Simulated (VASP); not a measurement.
# SbMo3 (Fm-3m) in VASP: notebook

Runs on SbMo3. Level: PBE. Tasks: relaxation of cell and atoms, single point.

All numbers are computed with VASP 6.6.1; they aren't measurements. Logs are shortened: lines on timing, memory, paths and dates and some standing lists are left out, and cuts for length are marked.

**1. The cell of the first run**

It takes space group Fm-3m (No. 225, cubic). The conventional cell has a = 6.466 Å, b = 6.466 Å, c = 6.466 Å, α = 90.00°, β = 90.00°, γ = 90.00°. Sb (site symmetry m-3m) has 14 Mo at 2.80 to 3.23 Å within 3.7 Å. Within 3.7 Å of Mo (site symmetry m-3m) lie 8 Mo at 2.80 Å and 6 Sb at 3.23 Å. Within 3.7 Å of Mo (site symmetry -43m) lie 4 Sb at 2.80 Å and 10 Mo at 2.80 to 3.23 Å.

**2. Relaxation of cell and atoms, PBE**

The input, INCAR:

```
ALGO = Normal ; EDIFF = 1E-7
EDIFFG = -0.04 ; ENCUT = 500
GGA = PE ; GGA_COMPAT = F
IBRION = 2 ; ISIF = 3
ISMEAR = 0 ; LASPH = T
LCHARG = F ; LREAL = F
LWAVE = F ; NELM = 120
NELMIN = 4 ; NSW = 90
PREC = Accurate ; SIGMA = 0.1
```

The input, KPOINTS:

```
k-points
0
Gamma
  6 6 6
```

The input, POSCAR:

```
SbMo3
1.0
    0.0000000000      3.2330664984      3.2330664984
    3.2330664984      0.0000000000      3.2330664984
    3.2330664984      3.2330664984      0.0000000000
Sb Mo
1 3
Direct
    0.0000000000      0.0000000000      0.0000000000
    0.5000000000      0.5000000000      0.5000000000
    0.2500000000      0.2500000000      0.2500000000
    0.7500000000      0.7500000000      0.7500000000
```

Potentials or basis: VASP PAW PBE potentials, release 64 (Sb, Mo_sv).

Command:

```sh
$ cat potpaw_PBE.64/Sb/POTCAR potpaw_PBE.64/Mo_sv/POTCAR > POTCAR
$ mpirun -np 1 vasp_std > vasp.out
```

OUTCAR:

```text
EDIFF = 1E-7
   EDIFFG = -0.04
   ENCUT = 500
   GGA = PE
   IBRION = 2
   ISIF = 3
   ISMEAR = 0
   LASPH = T
   LREAL = F
   NELM = 120
   NELMIN = 4
   NSW = 90
   PREC = Accurate

 ion  position               nearest neighbor table
   1  0.000  0.000  0.000-   4 2.80   4 2.80   4 2.80   3 2.80   4 2.80   3 2.80   3 2.80   3 2.80
                             2 3.23   2 3.23   2 3.23   2 3.23   2 3.23   2 3.23
   2  0.500  0.500  0.500-   3 2.80   3 2.80   3 2.80   3 2.80   4 2.80   4 2.80   4 2.80   4 2.80
                             1 3.23   1 3.23   1 3.23   1 3.23   1 3.23   1 3.23
   3  0.250  0.250  0.250-   1 2.80   1 2.80   1 2.80   1 2.80   2 2.80   2 2.80   2 2.80   2 2.80
                             4 3.23   4 3.23   4 3.23   4 3.23   4 3.23   4 3.23
   4  0.750  0.750  0.750-   2 2.80   2 2.80   2 2.80   1 2.80   2 2.80   1 2.80   1 2.80   1 2.80
                             3 3.23   3 3.23   3 3.23   3 3.23   3 3.23   3 3.23

  LATTYP: Found a face centered cubic cell.
 ALAT       =     6.4661329968

  Lattice vectors:

 A1 = (   0.0000000000,   3.2330664984,   3.2330664984)
 A2 = (   3.2330664984,   0.0000000000,   3.2330664984)
 A3 = (   3.2330664984,   3.2330664984,   0.0000000000)

Analysis of symmetry for initial positions (statically):
=====================================================================
 Subroutine PRICEL returns:
 Original cell was already a primitive cell.

 Routine SETGRP: Setting up the symmetry group for a
 face centered cubic supercell.

 Subroutine GETGRP returns: Found 48 space group operations
 (whereof 48 operations were pure point group operations)
 out of a pool of 48 trial point group operations.

The static configuration has the point symmetry O_h .

Analysis of symmetry for dynamics (positions and initial velocities):
=====================================================================
 Subroutine PRICEL returns:
 Original cell was already a primitive cell.

 Routine SETGRP: Setting up the symmetry group for a
 face centered cubic supercell.

 Subroutine GETGRP returns: Found 48 space group operations
 (whereof 48 operations were pure point group operations)
 out of a pool of 48 trial point group operations.

The dynamic configuration has the point symmetry O_h .

 Subroutine INISYM returns: Found 48 space group operations
 (whereof 48 operations are pure point group operations),
 and found     1 'primitive' translations

----------------------------------------------------------------------------------------

                                     Primitive cell

  volume of cell :      67.5887

  direct lattice vectors                    reciprocal lattice vectors
     0.000000000  3.233066498  3.233066498    -0.154651938  0.154651938  0.154651938
     3.233066498  0.000000000  3.233066498     0.154651938 -0.154651938  0.154651938
     3.233066498  3.233066498  0.000000000     0.154651938  0.154651938 -0.154651938

  length of vectors
     4.572246490  4.572246490  4.572246490     0.267865014  0.267865014  0.267865014

  position of ions in fractional coordinates (direct lattice)
     0.000000000  0.000000000  0.000000000
     0.500000000  0.500000000  0.500000000
     0.250000000  0.250000000  0.250000000
     0.750000000  0.750000000  0.750000000

  ion indices of the primitive-cell ions
   primitive index   ion index
                 1           1
                 2           2
                 3           3
                 4           4

----------------------------------------------------------------------------------------

 KPOINTS: k-points

Automatic generation of k-mesh.
 Grid dimensions read from file:
 generate k-points for:    6    6    6

 Generating k-lattice:

  Cartesian coordinates                     Fractional coordinates (reciprocal lattice)
    -0.025775323  0.025775323  0.025775323     0.166666667  0.000000000  0.000000000
     0.025775323 -0.025775323  0.025775323     0.000000000  0.166666667  0.000000000
     0.025775323  0.025775323 -0.025775323     0.000000000  0.000000000  0.166666667

  Length of vectors
     0.044644169  0.044644169  0.044644169

  Shift w.r.t. Gamma in fractional coordinates (k-lattice)
     0.000000000  0.000000000  0.000000000

 Subroutine IBZKPT returns following result:
 ===========================================

 Found     16 irreducible k-points:

 Following reciprocal coordinates:
            Coordinates               Weight
  0.000000  0.000000  0.000000      1.000000
  0.166667  0.000000  0.000000      8.000000
  0.333333  0.000000  0.000000      8.000000
  0.500000  0.000000  0.000000      4.000000
  0.166667  0.166667  0.000000      6.000000
  0.333333  0.166667  0.000000     24.000000
[... 8 lines left out ...]
 -0.333333  0.333333  0.166667     24.000000
 -0.333333  0.500000  0.166667     12.000000
   k-points           NKPTS =     16   k-points in BZ     NKDIM =     16   number of bands    NBANDS=     28
   number of dos      NEDOS =    301   number of ions     NIONS =      4
   total plane-waves  NPLWV =  46656
   dimension x,y,z NGX =    36 NGY =   36 NGZ =   36
   dimension x,y,z NGXF=    72 NGYF=   72 NGZF=   72
   ions per type =               1   3
   NGX,Y,Z   is equivalent  to a cutoff of  13.09, 13.09, 13.09 a.u.
   NGXF,Y,Z  is equivalent  to a cutoff of  26.18, 26.18, 26.18 a.u.
 SYSTEM =  unknown system
   PREC   = accura    normal or accurate (medium, high low for compatibility)
   ISTART =      0    job   : 0-new  1-cont  2-samecut
   ICHARG =      2    charge: 1-file 2-atom 10-const
   ISPIN  =      1    spin polarized calculation?
   LNONCOLLINEAR =      F non collinear calculations
   LSORBIT =      F    spin-orbit coupling
   LASPH  =      T    aspherical Exc in radial PAW
   ENCUT  =  500.0 eV  36.75 Ry    6.06 a.u.   8.34  8.34  8.34*2*pi/ulx,y,z
   NELM   =    120;   NELMIN=  4; NELMDL= -5     # of ELM steps
   EDIFF  = 0.1E-06   stopping-criterion for ELM
   LREAL  =      F    real-space projection
   EDIFFG = -.4E-01   stopping-criterion for IOM
   NSW    =     90    number of steps for IOM
   IBRION =      2    ionic relax: 0-MD 1-quasi-New 2-CG
   NFREE  =      1    steps in history (QN), initial steepest desc. (CG)
   ISIF   =      3    stress and relaxation
   ISYM   =      2    0-nonsym 1-usesym 2-fastsym
   POTIM  = 0.5000    time-step for ionic-motion
   TEBEG  =    0.0;   TEEND  =   0.0 temperature during run
   PSTRESS=    0.0 pullay stress
   NELECT =      47.0000    total number of electrons
   NUPDOWN=      -1.0000    fix difference up-down
   EMIN   =  10.00;   EMAX   =-10.00  energy-range for DOS
   EFERMI =   0.00;   METHOD = LEGACY
   ISMEAR =     0;   SIGMA  =   0.10  broadening in eV -4-tet -1-fermi 0-gaus
   EFERMI_NEDOS =   21; number of points for ismear=-14 and -15
   IALGO  =     38    algorithm
   IMIX   =      4    mixing-type and parameters
     AMIX     =   0.40;   BMIX     =  1.00
     AMIX_MAG =   1.60;   BMIX_MAG =  1.00
  volume/ion in A,a.u.               =      16.90       114.03
  Fermi-wavevector in a.u.,A,eV,Ry     =   1.450383  2.740827 28.621378  2.103612
  Thomas-Fermi vector in A             =   2.568002
   LORBIT       =      0    0 simple, 1 ext, 2 COOP (PROOUT), +10 PAW based schemes
   GGA     = PE    functional components
   LHFCALC =     F    Hartree Fock is set to
   AEXX    =    0.0000 exact exchange contribution
   IVDW    =     0    specifies the selected vdW correction
   LEPSILON=     F    determine dielectric tensor
   LRPA    =     F    only Hartree local field effects (RPA)
 conjugate gradient relaxation of ions
 non-spin polarized calculation
 Gauss-broadening in eV      SIGMA  =   0.10
  energy-cutoff  :      500.00
  volume of cell :       67.59
 maximum number of plane-waves:      1736
 NGX is ok and might be reduce to    36
   NGX = 17   NGY = 17   NGZ = 17

--------------------------------------- Ionic step        1  -------------------------------------------

 number of electron      46.9999996 magnetization

 Free energy of the ion-electron system (eV)
  ---------------------------------------------------
  ext. energy  EPLUGINS =         0.00000000
  ---------------------------------------------------
  free energy    TOTEN  =       -35.80311329 eV

  energy without entropy =      -35.78749667  energy(sigma->0) =      -35.79530498

------------------------ aborting loop because EDIFF is reached ----------------------------------------

  FORCE on cell =-STRESS in cart. coord.  units (eV):
  Direction    XX          YY          ZZ          XY          YZ          ZX
  --------------------------------------------------------------------------------------
  -------------------------------------------------------------------------------------
  Total       -0.6065872     -0.6065872     -0.6065872     -0.0000000     -0.0000000     -0.0000000
  in kB      -14.3790414    -14.3790414    -14.3790414     -0.0000000     -0.0000000     -0.0000000
  external PRESSURE =     -14.3790414 kB  Pullay stress =       0.0000000 kB
[... 61 lines left out ...]
  energy  without entropy=      -35.7798495515  energy(sigma->0) =      -35.78731752

--------------------------------------- Ionic step        3  -------------------------------------------

 number of electron      46.9999999 magnetization

 Free energy of the ion-electron system (eV)
  ---------------------------------------------------
  ext. energy  EPLUGINS =         0.00000000
  ---------------------------------------------------
  free energy    TOTEN  =       -35.80521716 eV

  energy without entropy =      -35.78975226  energy(sigma->0) =      -35.79748471

 E-fermi :  12.6961     XC(G=0): -12.8304

 val. band max:       12.6684526014   @ k =  -0.3333   0.5000   0.1667
 cond. band min:      12.7241675827   @ k =  -0.1667   0.1667   0.0000
 fundamental gap:      0.0557149813
 Fermi energy:        12.6961453632

 k-point     1 :       0.0000    0.0000    0.0000
  band No.  band energies     occupation
      1     -48.7405      2.00000
      2     -48.0517      2.00000
      3     -48.0277      2.00000
      4     -22.9083      2.00000
      5     -22.9083      2.00000
      6     -22.9083      2.00000
[... 516 lines left out ...]
  FREE ENERGIE OF THE ION-ELECTRON SYSTEM (eV)
  ---------------------------------------------------
  free  energy   TOTEN  =       -35.8052171622 eV

  energy  without entropy=      -35.7897522638  energy(sigma->0) =      -35.79748471

 reached required accuracy - stopping structural energy minimisation
```

Wall time 92 s (1 thread of Intel Xeon 8481C, shared host); peak memory 0.22 GiB.

What came out:

```
Free energy                           : -35.8052 eV
Relaxed volume                        : 16.78 Å³/atom
Relaxed cell                          : a = 4.562 Å, b = 4.562 Å, c = 4.562 Å, α = 60.00°, β = 60.00°, γ = 60.00°
Space group after relaxing (to 0.1 Å) : Fm-3m (No. 225)
Energy gained by relaxing             : 0.5 meV/atom
Ionic steps                           : 3
Pressure after relaxing               : 0.0 GPa
Band gap on the k mesh                : zero (an odd number of electrons rules out a gap without spin polarisation)
```

Step by step:
```tsv
step	energy change (eV)	largest force (eV/Å)	pressure (GPa)	volume (Å³)
1	0.0000	0.0000	-1.44	67.59
2	0.0083	0.0000	3.37	66.12
3	-0.0021	0.0000	0.00	67.13
```

Final structure:
```cif
data_structure
_symmetry_space_group_name_H-M 'P 1'
_symmetry_Int_Tables_number 1
_cell_length_a 4.5618
_cell_length_b 4.5618
_cell_length_c 4.5618
_cell_angle_alpha 60.000
_cell_angle_beta 60.000
_cell_angle_gamma 60.000
_cell_volume 67.13
loop_
_atom_site_label
_atom_site_type_symbol
_atom_site_fract_x
_atom_site_fract_y
_atom_site_fract_z
_atom_site_occupancy
Sb1 Sb 0.00000 0.00000 0.00000 1
Mo1 Mo 0.50000 0.50000 0.50000 1
Mo2 Mo 0.25000 0.25000 0.25000 1
Mo3 Mo 0.75000 0.75000 0.75000 1
```

Caveat: spin-orbit coupling is left out, which moves the levels of the heavy elements.

(Continued in part 2 of 2.)

The gap in the log of VASP goes by the Fermi energy; the results here count the filled bands.